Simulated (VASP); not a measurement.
Write the native input for VASP 6.6.1 that does the following.

```
Task                   : single point
Functional             : PBE
Potentials or basis    : VASP PAW PBE potentials, release 64 (Co)
Cutoff                 : 520 eV
k mesh                 : 15 × 9 × 1
Occupations            : fermi-dirac, width 0.1 eV
Spin                   : collinear spin, ferromagnetic start
Starting moments       : [1.7, 1.7, 1.7, 1.7, 1.7, 1.7] μB
Dipole correction      : yes
Further INCAR settings : ALGO = Normal; EDIFF = 1e-06; NBANDS = 40
```

The structure of Co lies in POSCAR:

```
Co
1.0
    2.4930397979      0.0000000000      0.0000000000
    0.0000000000      4.0369295266      0.0000000000
    0.0000000000      0.0000000000     21.0378000000
Co
6
Direct
    0.7500000000      0.7500000000      0.3844541979
    0.2500000000      0.2500000000      0.4134423340
    0.2500000000      0.7500000000      0.4833874064
    0.7500000000      0.2500000000      0.5166125660
    0.7500000000      0.7500000000      0.5865576742
    0.2500000000      0.2500000000      0.6155458216
```

The input as run:

INCAR

```
ALGO     = Normal         # electronic algorithm
DIPOL    = 0.5 0.5 0.500
EDIFF    = 1E-6           # SCF threshold, eV
ENCUT    = 520            # plane-wave cutoff, eV
GGA      = PE             # functional
IDIPOL   = 3            
ISIF     = 2              # what is computed and relaxed
ISMEAR   = -1             # smearing method
ISPIN    = 2              # spin polarisation
LASPH    = T              # aspherical terms in the spheres
LCHARG   = F              # write CHGCAR
LDIPOL   = T            
LMAXMIX  = 4              # l up to which the mixer works
LORBIT   = 11             # projections on sites
LREAL    = F              # projectors in reciprocal space
LWAVE    = F              # write WAVECAR
MAGMOM   = 1.7 1.7 1.7 1.7 1.7 1.7 # initial moments
NBANDS   = 40             # bands
NELM     = 150            # most SCF steps
PREC     = Accurate       # precision mode
SIGMA    = 0.1            # smearing width, eV
```

KPOINTS

```
k-points
0
Gamma
  15 9 1
```

Potentials or basis: VASP PAW PBE potentials, release 64 (Co).

Launch:

```bash
$ cat potpaw_PBE.64/Co/POTCAR > POTCAR
$ mpirun -np 1 vasp_std > vasp.out
```

It gave:

```
Largest force                                         : 0.028 eV/Å
Net moment                                            : 10.22 μB per cell
Site moments                                          : Co +1.80, +1.67 (each value once) μB
Valence electrons inside the program's atomic spheres : Co 8.11, 8.18, 8.28 (each value once)
```

It took 43 min on 1 thread of Oxide Virtual Turin-like Processor, on a shared host, peak memory 0.61 GiB.
